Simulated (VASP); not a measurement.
Set up this calculation in VASP 6.6.1, as the native input.

- Task: single point
- Functional: PBEsol
- Potentials or basis: VASP PAW PBE potentials, release 64 (Pb_d, S)
- Cutoff: 500 eV
- k mesh: 2 × 2 × 2
- Occupations: gaussian, width 0.01 eV
- Spin: no spin polarisation
- Dipole correction: no
- Further INCAR settings: ALGO = Normal; EDIFF = 1e-06; NBANDS = 35

The structure of PbS2 lies in POSCAR:

```
PbS2
1.0
    5.7596481447     -0.0000001257     -0.0000001917
   -0.8070201066      5.7028295870     -0.0000001917
   -2.4763138744     -2.8514145640      4.3486608663
Pb S
2 4
Direct
    0.7500000000      0.7500000000      0.0000000000
    0.2500000000      0.2500000000      0.0000000000
    0.1190320000      0.6190320000      0.7380640000
    0.8809680000      0.3809680000      0.2619360000
    0.6190320000      0.8809680000      0.5000000000
    0.3809680000      0.1190320000      0.5000000000
```

The input as run:

INCAR

```
ALGO = Normal ; EDIFF = 1E-6
ENCUT = 500 ; GGA = PS
GGA_COMPAT = F ; ISIF = 2
ISMEAR = 0 ; LASPH = T
LCHARG = T ; LELF = T
LREAL = F ; LVHAR = T
LWAVE = F ; NBANDS = 35
NELM = 120 ; PREC = Accurate
SIGMA = 0.01
```

KPOINTS

```
k-points
0
Gamma
  2 2 2
```

Potentials or basis: VASP PAW PBE potentials, release 64 (Pb_d, S).

Launch:

```sh
$ cat potpaw_PBE.64/Pb_d/POTCAR potpaw_PBE.64/S/POTCAR > POTCAR
$ mpirun -np 1 vasp_std > vasp.out
```

It gave:

- Pressure: -1.0 GPa
- Largest force: 0.041 eV/Å
- Band gap on the k mesh: 0.86 eV (least direct gap 1.22 eV)

Caveat: the k points lie up to 0.66 Å⁻¹ apart; the PAW data sets were made with another functional, which shifts forces and pressure a little; spin-orbit coupling is left out, which moves the levels of the heavy elements.

Run time: 18 s on 1 thread of Intel(R) Xeon(R) Processor (Emerald Rapids), on a shared host, peak memory 0.25 GiB.
